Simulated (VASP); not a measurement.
# Cr (P6_3/mmc) in VASP: further runs, part 2 of 2

VASP 6.6.1.

### Step 4. Single point, PBE

This run uses another cell than the first one, of 7.16 Å³/atom, 0.789 times its volume.

INCAR reads:

```
SYSTEM = Cr
PREC = Accurate
ENCUT = 600
EDIFF = 1E-6
ISMEAR = -1
SIGMA = 0.1
LREAL = .False.
LASPH = .True.
NELM = 120
ALGO = Normal
ISIF = 2
LWAVE = .False.
LCHARG = .False.
GGA = PE
NBANDS = 21
GGA_COMPAT = .False.
```

KPOINTS reads:

```
regular mesh
0
Gamma
  17 17 9
  0 0 0
```

POSCAR reads:

```
Cr
1.0
    2.1583554948      0.0000000000      0.0000000000
   -1.0791777474      1.8691906889      0.0000000000
    0.0000000000      0.0000000000      3.5478566897
Cr
2
Direct
    0.3333333333      0.6666666667      0.2500000000
    0.6666666667      0.3333333333      0.7500000000
```

Potentials or basis: VASP PAW PBE potentials, release 64 (Cr_sv).

On the command line:

```sh
cat potpaw_PBE.64/Cr_sv/POTCAR > POTCAR
mpirun -np 1 vasp_std > vasp.out
```

OUTCAR:

```text
SYSTEM = Cr
   PREC = Accurate
   ENCUT = 600
   EDIFF = 1E-6
   ISMEAR = -1
   LREAL = .False.
   LASPH = .True.
   NELM = 120
   ISIF = 2
   GGA = PE

 ion  position               nearest neighbor table
   1  0.333  0.667  0.250-   2 2.17   2 2.17   2 2.17   2 2.17   2 2.17   2 2.17
   2  0.667  0.333  0.750-   1 2.17   1 2.17   1 2.17   1 2.17   1 2.17   1 2.17

  LATTYP: Found a hexagonal cell.
 ALAT       =     2.1583554948
 C/A-ratio  =     1.6437777272

  Lattice vectors:

[... 764 lines left out ...]

------------------------ aborting loop because EDIFF is reached ----------------------------------------

  FORCE on cell =-STRESS in cart. coord.  units (eV):
  Direction    XX          YY          ZZ          XY          YZ          ZX
  --------------------------------------------------------------------------------------
  -------------------------------------------------------------------------------------
  Total       28.0915179     28.0915179     28.1110182      0.0000000      0.0000000      0.0000000
  in kB     3144.4387137   3144.4387137   3146.6214892      0.0000000      0.0000000      0.0000000
  external PRESSURE =    3145.1663055 kB  Pullay stress =       0.0000000 kB

 VOLUME and BASIS-vectors are now :
 -----------------------------------------------------------------------------
  energy-cutoff  :      600.00
  volume of cell :       14.31
      direct lattice vectors                 reciprocal lattice vectors
     2.158355495  0.000000000  0.000000000     0.463315706  0.267495448  0.000000000
    -1.079177747  1.869190689  0.000000000     0.000000000  0.534990895  0.000000000
     0.000000000  0.000000000  3.547856690     0.000000000  0.000000000  0.281860314

 POSITION                                       TOTAL-FORCE (eV/Angst)
 -----------------------------------------------------------------------------------
     -0.00000      1.24613      0.88696         0.000000     -0.000000      0.000000
      1.07918      0.62306      2.66089        -0.000000      0.000000      0.000000
 -----------------------------------------------------------------------------------
    total drift:                               -0.000000      0.000000     -0.000000

  FREE ENERGIE OF THE ION-ELECTRON SYSTEM (eV)
  ---------------------------------------------------
  free  energy   TOTEN  =       -12.0970372726 eV

  energy  without entropy=      -12.0232336406  energy(sigma->0) =      -12.06013546
```

OSZICAR:

```text
N       E                     dE             d eps       ncg     rms          rms(c)
DAV:   1     0.591463990816E+03    0.59146E+03   -0.17252E+04  7745   0.509E+03
DAV:   2     0.318717767360E+02   -0.55959E+03   -0.54339E+03  7670   0.904E+02
DAV:   3    -0.689329504656E+01   -0.38765E+02   -0.37334E+02  9241   0.294E+02
DAV:   4    -0.123753004341E+02   -0.54820E+01   -0.53391E+01 13182   0.596E+01
DAV:   5    -0.127059777190E+02   -0.33068E+00   -0.33052E+00  9404   0.196E+01    0.409E+01
DAV:   6    -0.119324125830E+02    0.77357E+00   -0.40125E+00 11502   0.463E+01    0.965E+00
DAV:   7    -0.120376521257E+02   -0.10524E+00   -0.40157E-01 12801   0.679E+00    0.382E+00
DAV:   8    -0.120980862559E+02   -0.60434E-01   -0.21207E-01 13850   0.501E+00    0.973E-01
DAV:   9    -0.120975041742E+02    0.58208E-03   -0.11447E-02 12954   0.172E+00    0.317E-01
DAV:  10    -0.120970205019E+02    0.48367E-03   -0.79402E-04 12891   0.319E-01    0.204E-02
DAV:  11    -0.120970324700E+02   -0.11968E-04   -0.36593E-05 11117   0.653E-02    0.899E-03
DAV:  12    -0.120970366880E+02   -0.42181E-05   -0.84538E-06 10289   0.215E-02    0.293E-03
DAV:  13    -0.120970372726E+02   -0.58457E-06   -0.28027E-07  5657   0.108E-02
   1 F= -.12097037E+02 E0= -.12060135E+02  d E =-.738036E-01
```

stdout:

```text
POSCAR found type information on POSCAR Cr
 POSCAR found :  1 types and       2 ions
 scaLAPACK will be used
 LDA part: xc-table for (Slater+PW92), standard interpolation
 POSCAR, INCAR and KPOINTS ok, starting setup
 FFT: planning ... GRIDC
 FFT: planning ... GRID_SOFT
 FFT: planning ... GRID
 WAVECAR not read
 entering main loop
```

It took 2.1 min on 1 thread of AMD EPYC 7R43 (Zen 3), shared host; peak memory 0.13 GiB.

Results:

| Item | Value |
| --- | --- |
| Free energy | -12.0970 eV |
| Pressure | 314.5 GPa |
| Band gap on the k mesh | zero (band 14 reaches 25.54 eV, above the bottom of band 15 at 22.59 eV) |

Stress tensor (GPa, compression positive):
```
314.44   0.00   0.00
  0.00 314.44   0.00
  0.00   0.00 314.66
```

Caveat: the run has no spin polarisation. Spin polarisation is off, so any magnetic state and its effect on volume and gap are missing.

### Step 5. Relaxation of shape and atoms at fixed volume, PBE

This run uses another cell than the first one, of 5.37 Å³/atom, 0.592 times its volume.

INCAR reads:

```
SYSTEM = Cr
PREC = Accurate
ENCUT = 600
EDIFF = 1E-7
ISMEAR = -1
SIGMA = 0.1
LREAL = .False.
LASPH = .True.
NELM = 120
ALGO = Normal
ISIF = 4
LWAVE = .False.
LCHARG = .False.
GGA = PE
IBRION = 2
NSW = 50
EDIFFG = -0.005
GGA_COMPAT = .False.
NELMIN = 4
```

KPOINTS reads:

```
Automatic mesh
0
Gamma
  17 17 9
  0 0 0
```

POSCAR reads:

```
Cr
1.0
    1.9077532934      0.0000000000      0.0000000000
   -0.9538766467      1.6521628163      0.0000000000
    0.0000000000      0.0000000000      3.4058762399
Cr
2
Direct
    0.3333333333      0.6666666667      0.2500000000
    0.6666666667      0.3333333333      0.7500000000
```

On the command line:

```sh
cat potpaw_PBE.64/Cr_sv/POTCAR > POTCAR
mpirun -np 1 vasp_std > vasp.out
```

Wall time 1.8 min (1 thread of Intel Xeon 6975P-C (Granite Rapids), shared host); peak memory 0.15 GiB.

The run converged, but its numbers aren't listed here, since they failed a check.

Caveat: the run has no spin polarisation.

### Step 6. The runs side by side

```csv
cell,gap on the mesh (eV),pressure (GPa)
"a = 2.288, b = 2.288, c = 4.000 Å, angles 90.0, 90.0, 120.0°, 2 atoms",none,107.8
"a = 2.076, b = 2.076, c = 3.323 Å, angles 90.0, 90.0, 120.0°, 2 atoms",none,523.1
"a = 2.158, b = 2.158, c = 3.548 Å, angles 90.0, 90.0, 120.0°, 2 atoms",none,314.5
```

Alike in all rows: task single point; level PBE; potentials or basis VASP PAW PBE potentials, release 64 (Cr_sv); no spin polarisation; k mesh 17 × 17 × 9; cutoff (eV) 600; smearing fermi-dirac 0.1 eV.

Caveats: the run has no spin polarisation.

Total energies depend on the potentials used, so only differences within one code and one set of settings carry meaning.
